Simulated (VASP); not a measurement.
# Ta (Im-3m) in VASP: further runs

The runs below take Ta through single point, relaxation of cell and atoms, with PBE.

Everything below comes from runs of VASP 6.6.1. Logs are shortened: lines on timing, memory, paths and dates and some standing lists are left out, and cuts for length are marked.

## (1) The cell of the first run

The structure is cubic, space group Im-3m (No. 229). The conventional cell has a = 3.322 Å, b = 3.322 Å, c = 3.322 Å, α = 90.00°, β = 90.00°, γ = 90.00°. Ta (site symmetry m-3m) has 14 Ta at 2.88 to 3.32 Å within 3.8 Å.

## (2) Single point, PBE

The input, INCAR:

```
SYSTEM = Ta
PREC = Accurate
ENCUT = 500
EDIFF = 1E-6
ISMEAR = -1
SIGMA = 0.05
LREAL = .FALSE.
LASPH = .TRUE.
NELM = 120
ALGO = Normal
ISIF = 2
LWAVE = .FALSE.
LCHARG = .TRUE.
GGA = PE
LELF = .TRUE.
LVHAR = .TRUE.
NBANDS = 12
GGA_COMPAT = .FALSE.
```

The input, KPOINTS:

```
regular mesh
0
G
  9 9 9
  0 0 0
```

The input, POSCAR:

```
Ta
1.0
   -1.6609750520      1.6609750520      1.6609750520
    1.6609750520     -1.6609750520      1.6609750520
    1.6609750520      1.6609750520     -1.6609750520
Ta
1
Direct
    0.0000000000      0.0000000000      0.0000000000
```

Potentials or basis: VASP PAW PBE potentials, release 64 (Ta_pv).

Run with:

```bash
cat potpaw_PBE.64/Ta_pv/POTCAR > POTCAR
mpirun -np 1 vasp_std > vasp.out
```

OUTCAR:

```text
SYSTEM = Ta
   PREC = Accurate
   ENCUT = 500
   EDIFF = 1E-6
   ISMEAR = -1
   LREAL = .FALSE.
   LASPH = .TRUE.
   NELM = 120
   ISIF = 2
   GGA = PE

 ion  position               nearest neighbor table
   1  0.000  0.000  0.000-

  LATTYP: Found a body centered cubic cell.
 ALAT       =     3.3219501040

  Lattice vectors:

 A1 = (  -1.6609750520,   1.6609750520,   1.6609750520)
 A2 = (   1.6609750520,  -1.6609750520,   1.6609750520)
 A3 = (   1.6609750520,   1.6609750520,  -1.6609750520)

Analysis of symmetry for initial positions (statically):
=====================================================================
 Subroutine PRICEL returns:
 Original cell was already a primitive cell.

 Routine SETGRP: Setting up the symmetry group for a
 body centered cubic supercell.

 Subroutine GETGRP returns: Found 48 space group operations
 (whereof 48 operations were pure point group operations)
 out of a pool of 48 trial point group operations.

The static configuration has the point symmetry O_h .

Analysis of symmetry for dynamics (positions and initial velocities):
=====================================================================
 Subroutine PRICEL returns:
 Original cell was already a primitive cell.

 Routine SETGRP: Setting up the symmetry group for a
 body centered cubic supercell.

 Subroutine GETGRP returns: Found 48 space group operations
 (whereof 48 operations were pure point group operations)
 out of a pool of 48 trial point group operations.

The dynamic configuration has the point symmetry O_h .

 Subroutine INISYM returns: Found 48 space group operations
 (whereof 48 operations are pure point group operations),
 and found     1 'primitive' translations

----------------------------------------------------------------------------------------

                                     Primitive cell

  volume of cell :      18.3294

  direct lattice vectors                    reciprocal lattice vectors
    -1.660975052  1.660975052  1.660975052     0.000000000  0.301028001  0.301028001
     1.660975052 -1.660975052  1.660975052     0.301028001  0.000000000  0.301028001
     1.660975052  1.660975052 -1.660975052     0.301028001  0.301028001  0.000000000

  length of vectors
     2.876893180  2.876893180  2.876893180     0.425717882  0.425717882  0.425717882

  position of ions in fractional coordinates (direct lattice)
     0.000000000  0.000000000  0.000000000

  ion indices of the primitive-cell ions
   primitive index   ion index
                 1           1

----------------------------------------------------------------------------------------

 KPOINTS: regular mesh

Automatic generation of k-mesh.
 Grid dimensions read from file:
 generate k-points for:    9    9    9

 Generating k-lattice:

  Cartesian coordinates                     Fractional coordinates (reciprocal lattice)
     0.000000000  0.033447556  0.033447556     0.111111111  0.000000000  0.000000000
     0.033447556  0.000000000  0.033447556     0.000000000  0.111111111  0.000000000
     0.033447556  0.033447556  0.000000000     0.000000000  0.000000000  0.111111111

  Length of vectors
     0.047301987  0.047301987  0.047301987

  Shift w.r.t. Gamma in fractional coordinates (k-lattice)
     0.000000000  0.000000000  0.000000000

 Subroutine IBZKPT returns following result:
 ===========================================

 Found     35 irreducible k-points:

 Following reciprocal coordinates:
            Coordinates               Weight
  0.000000  0.000000  0.000000      1.000000
  0.111111  0.000000  0.000000     12.000000
  0.222222  0.000000  0.000000     12.000000
  0.333333  0.000000  0.000000     12.000000
  0.444444  0.000000  0.000000     12.000000
  0.111111  0.111111  0.000000     24.000000
[... 16 lines left out ...]
 -0.333333  0.444444  0.111111     48.000000
 -0.444444 -0.444444  0.111111     24.000000
 [... further k-points ...]
   k-points           NKPTS =     35   k-points in BZ     NKDIM =     35   number of bands    NBANDS=     12
   number of dos      NEDOS =    301   number of ions     NIONS =      1
   total plane-waves  NPLWV =  13824
   dimension x,y,z NGX =    24 NGY =   24 NGZ =   24
   dimension x,y,z NGXF=    48 NGYF=   48 NGZF=   48
   ions per type =               1
   NGX,Y,Z   is equivalent  to a cutoff of  13.87, 13.87, 13.87 a.u.
   NGXF,Y,Z  is equivalent  to a cutoff of  27.74, 27.74, 27.74 a.u.
 SYSTEM =  Ta
   PREC   = accura    normal or accurate (medium, high low for compatibility)
   ISTART =      0    job   : 0-new  1-cont  2-samecut
   ICHARG =      2    charge: 1-file 2-atom 10-const
   ISPIN  =      1    spin polarized calculation?
   LNONCOLLINEAR =      F non collinear calculations
   LSORBIT =      F    spin-orbit coupling
   LASPH  =      T    aspherical Exc in radial PAW
   ENCUT  =  500.0 eV  36.75 Ry    6.06 a.u.   5.25  5.25  5.25*2*pi/ulx,y,z
   NELM   =    120;   NELMIN=  2; NELMDL= -5     # of ELM steps
   EDIFF  = 0.1E-05   stopping-criterion for ELM
   LREAL  =      F    real-space projection
   EDIFFG = 0.1E-04   stopping-criterion for IOM
   NSW    =      0    number of steps for IOM
   IBRION =     -1    ionic relax: 0-MD 1-quasi-New 2-CG
   NFREE  =      0    steps in history (QN), initial steepest desc. (CG)
   ISIF   =      2    stress and relaxation
   ISYM   =      2    0-nonsym 1-usesym 2-fastsym
   POTIM  = 0.5000    time-step for ionic-motion
   TEBEG  =    0.0;   TEEND  =   0.0 temperature during run
   PSTRESS=    0.0 pullay stress
   NELECT =      11.0000    total number of electrons
   NUPDOWN=      -1.0000    fix difference up-down
   EMIN   =  10.00;   EMAX   =-10.00  energy-range for DOS
   EFERMI =   0.00;   METHOD = LEGACY
   ISMEAR =    -1;   SIGMA  =   0.05  broadening in eV -4-tet -1-fermi 0-gaus
   EFERMI_NEDOS =   21; number of points for ismear=-14 and -15
   IALGO  =     38    algorithm
   IMIX   =      4    mixing-type and parameters
     AMIX     =   0.40;   BMIX     =  1.00
     AMIX_MAG =   1.60;   BMIX_MAG =  1.00
  volume/ion in A,a.u.               =      18.33       123.69
  Fermi-wavevector in a.u.,A,eV,Ry     =   1.380880  2.609485 25.943993  1.906830
  Thomas-Fermi vector in A             =   2.505716
   LORBIT       =      0    0 simple, 1 ext, 2 COOP (PROOUT), +10 PAW based schemes
   GGA     = PE    functional components
   LHFCALC =     F    Hartree Fock is set to
   AEXX    =    0.0000 exact exchange contribution
   IVDW    =     0    specifies the selected vdW correction
   LEPSILON=     F    determine dielectric tensor
   LRPA    =     F    only Hartree local field effects (RPA)
 non-spin polarized calculation
  energy-cutoff  :      500.00
  volume of cell :       18.33
 maximum number of plane-waves:       475
 NGX is ok and might be reduce to    24
   NGX = 11   NGY = 11   NGZ = 11

 number of electron      11.0000000 magnetization

 Free energy of the ion-electron system (eV)
  ---------------------------------------------------
  ext. energy  EPLUGINS =         0.00000000
  ---------------------------------------------------
  free energy    TOTEN  =       -11.80185098 eV

  energy without entropy =      -11.78282234  energy(sigma->0) =      -11.79233666

 E-fermi :   5.4025     XC(G=0): -12.5295

 val. band max:        5.3973627812   @ k =   0.2222   0.0000   0.0000
 cond. band min:       5.4101101576   @ k =   0.1111   0.1111   0.0000
 fundamental gap:      0.0127473764
 Fermi energy:         5.4024529537

 k-point     1 :       0.0000    0.0000    0.0000
  band No.  band energies     occupation
      1     -27.7979      2.00000
      2     -27.7979      2.00000
      3     -27.7979      2.00000
      4      -2.5034      2.00000
      5       6.0781      0.00000
      6       6.0781      0.00000
      7       6.0781      0.00000
      8       9.2900      0.00000
      9       9.2900      0.00000
     10      20.2739      0.00000
     11      20.2739      0.00000
     12      20.2739      0.00000

 k-point     2 :       0.1111    0.0000    0.0000
  band No.  band energies     occupation
      1     -27.9375      2.00000
      2     -27.8412      2.00000
      3     -27.7986      2.00000
      4      -1.9750      2.00000
      5       5.7466      0.00205
      6       5.9485      0.00004
      7       6.6029      0.00000
      8       8.8411      0.00000
      9       9.2982      0.00000
     10      19.9816      0.00000
     11      20.7019      0.00000
     12      21.2024      0.00000

 k-point     3 :       0.2222    0.0000    0.0000
  band No.  band energies     occupation
      1     -28.2780      2.00000
      2     -27.9494      2.00000
      3     -27.8004      2.00000
      4      -0.6261      2.00000
      5       5.0139      1.99916
      6       5.3974      1.05086
      7       8.1105      0.00000
      8       8.6379      0.00000
      9       9.4115      0.00000
     10      19.9792      0.00000
     11      20.7431      0.00000
     12      22.3746      0.00000

 k-point     4 :       0.3333    0.0000    0.0000
  band No.  band energies     occupation
      1     -28.6450      2.00000
      2     -28.0697      2.00000
      3     -27.8025      2.00000
      4       0.6753      2.00000
      5       4.3113      2.00000
      6       5.3294      1.62353
      7       9.0500      0.00000
      8       9.7306      0.00000
      9      10.3547      0.00000
     10      18.9376      0.00000
     11      19.5354      0.00000
     12      20.0164      0.00000

 k-point     5 :       0.4444    0.0000    0.0000
  band No.  band energies     occupation
      1     -28.8743      2.00000
      2     -28.1469      2.00000
      3     -27.8040      2.00000
      4       1.0349      2.00000
      5       3.9059      2.00000
      6       6.5215      0.00000
      7       9.2153      0.00000
      8      10.1008      0.00000
      9      12.5564      0.00000
     10      17.1532      0.00000
     11      17.4258      0.00000
     12      19.9900      0.00000
[... 228 lines left out ...]
      1     -28.5009      2.00000
      2     -28.1286      2.00000
      3     -27.9692      2.00000
      4       1.1927      2.00000
      5       4.5507      2.00000
      6       5.4964      0.26511
      7       7.2305      0.00000
      8       9.4254      0.00000
      9      10.4223      0.00000
     10      19.2105      0.00000
     11      19.9928      0.00000
     12      23.1282      0.00000

 k-point    22 :      -0.4444    0.4444    0.1111
  band No.  band energies     occupation
      1     -28.8380      2.00000
      2     -28.1969      2.00000
      3     -27.8997      2.00000
      4       1.5079      2.00000
      5       4.4367      2.00000
      6       5.4688      0.41902
      7       8.1877      0.00000
      8      11.0318      0.00000
      9      12.4242      0.00000
     10      17.0045      0.00000
     11      19.2392      0.00000
     12      19.9897      0.00000

 k-point    23 :      -0.3333    0.4444    0.1111
  band No.  band energies     occupation
      1     -28.7108      2.00000
      2     -28.2696      2.00000
      3     -27.9768      2.00000
      4       2.1405      2.00000
      5       4.1062      2.00000
      6       5.1858      1.97410
      7       7.9252      0.00000
      8      10.1974      0.00000
      9      12.2759      0.00000
     10      17.5777      0.00000
     11      19.9878      0.00000
     12      21.0700      0.00000

 k-point    24 :      -0.4444   -0.4444    0.1111
  band No.  band energies     occupation
      1     -28.7929      2.00000
      2     -28.3268      2.00000
      3     -27.9760      2.00000
      4       2.2279      2.00000
      5       4.6226      2.00000
      6       4.7126      2.00000
      7       7.9292      0.00000
      8      11.1350      0.00000
      9      14.0052      0.00000
     10      15.8248      0.00000
     11      19.6672      0.00000
     12      19.9871      0.00000

 [... further k-points ...]

------------------------ aborting loop because EDIFF is reached ----------------------------------------

  FORCE on cell =-STRESS in cart. coord.  units (eV):
  Direction    XX          YY          ZZ          XY          YZ          ZX
  --------------------------------------------------------------------------------------
  -------------------------------------------------------------------------------------
  Total        0.0084336      0.0084336      0.0084336      0.0000000     -0.0000000      0.0000000
  in kB        0.7371843      0.7371843      0.7371843      0.0000000     -0.0000000      0.0000000
  external PRESSURE =       0.7371843 kB  Pullay stress =       0.0000000 kB

 VOLUME and BASIS-vectors are now :
 -----------------------------------------------------------------------------
  energy-cutoff  :      500.00
  volume of cell :       18.33
      direct lattice vectors                 reciprocal lattice vectors
    -1.660975052  1.660975052  1.660975052     0.000000000  0.301028001  0.301028001
     1.660975052 -1.660975052  1.660975052     0.301028001  0.000000000  0.301028001
     1.660975052  1.660975052 -1.660975052     0.301028001  0.301028001  0.000000000

 POSITION                                       TOTAL-FORCE (eV/Angst)
 -----------------------------------------------------------------------------------
      0.00000      0.00000      0.00000         0.000000     -0.000000      0.000000
 -----------------------------------------------------------------------------------
    total drift:                               -0.000000      0.000000      0.000000

  FREE ENERGIE OF THE ION-ELECTRON SYSTEM (eV)
  ---------------------------------------------------
  free  energy   TOTEN  =       -11.8018509812 eV

  energy  without entropy=      -11.7828223409  energy(sigma->0) =      -11.79233666
```

Run time: 7.6 s. Hardware: 1 thread of Intel Xeon 8259CL, shared host; peak memory 0.14 GiB.

Results:

- Free energy: -11.8019 eV
- Pressure: 0.1 GPa

Caveat: spin-orbit coupling is left out, which moves the levels of the heavy elements.

## (3) Relaxation of cell and atoms, PBE

This run uses another cell than the first one, of 18.01 Å³/atom, 0.983 times its volume.

The input, INCAR:

```
SYSTEM = Ta
ALGO = Normal
EDIFF = 1E-7
EDIFFG = -0.01
ENCUT = 500
GGA = PE
GGA_COMPAT = .FALSE.
IBRION = 2
ISIF = 3
ISMEAR = -1
LASPH = .TRUE.
LCHARG = .FALSE.
LREAL = .FALSE.
LWAVE = .FALSE.
NELM = 120
NELMIN = 4
NSW = 80
PREC = Accurate
SIGMA = 0.05
```

The input, KPOINTS:

```
k-points
0
G
  9 9 9
  0 0 0
```

The input, POSCAR:

```
Ta
1.0
   -1.6513000000      1.6513000000      1.6513000000
    1.6513000000     -1.6513000000      1.6513000000
    1.6513000000      1.6513000000     -1.6513000000
Ta
1
Direct
    0.0000000000      0.0000000000      0.0000000000
```

Potentials or basis: VASP PAW PBE potentials, release 64 (Ta_pv).

Run with:

```bash
cat potpaw_PBE.64/Ta_pv/POTCAR > POTCAR
mpirun -np 1 vasp_std > vasp.out
```

Wall time 16 s (1 thread of Intel Xeon 8259CL, shared host); peak memory 0.15 GiB.

Results (log left out):

```yaml
Free_energy: -11.8017 eV
Relaxed_volume: 18.34 Å³/atom
Relaxed_cell: a = 2.877 Å, b = 2.877 Å, c = 2.877 Å, α = 109.47°, β = 109.47°, γ = 109.47°
Space_group_after_relaxing_to_0.05_Å: Im-3m (No. 229)
Energy_gained_by_relaxing: 3.3 meV/atom
Ionic_steps: 3
Pressure_after_relaxing: 0.0 GPa
```

The path:
```
step  energy change (eV)  largest force (eV/Å)  pressure (GPa)  volume (Å³)
   1              0.0000                0.0000            3.32        18.01
   2              0.0095                0.0000           -6.06        19.00
   3             -0.0033                0.0000           -0.03        18.34
```

Final structure:
```yaml
crystal:
  lattice:
    - [-1.66132, 1.66132, 1.66132]
    - [1.66132, -1.66132, 1.66132]
    - [1.66132, 1.66132, -1.66132]
  atoms:
    - { symbol: Ta, position: [0.00000, 0.00000, 0.00000] }
```

Levels at points of the mesh, in eV from the Fermi level:
```csv
k point,band 3,band 4,band 5,band 6,band 7,band 8
"(0.00, 0.00, 0.00)",-33.20,-7.90,0.68,0.68,0.68,3.89
```

Caveat: spin-orbit coupling is left out, which moves the levels of the heavy elements.
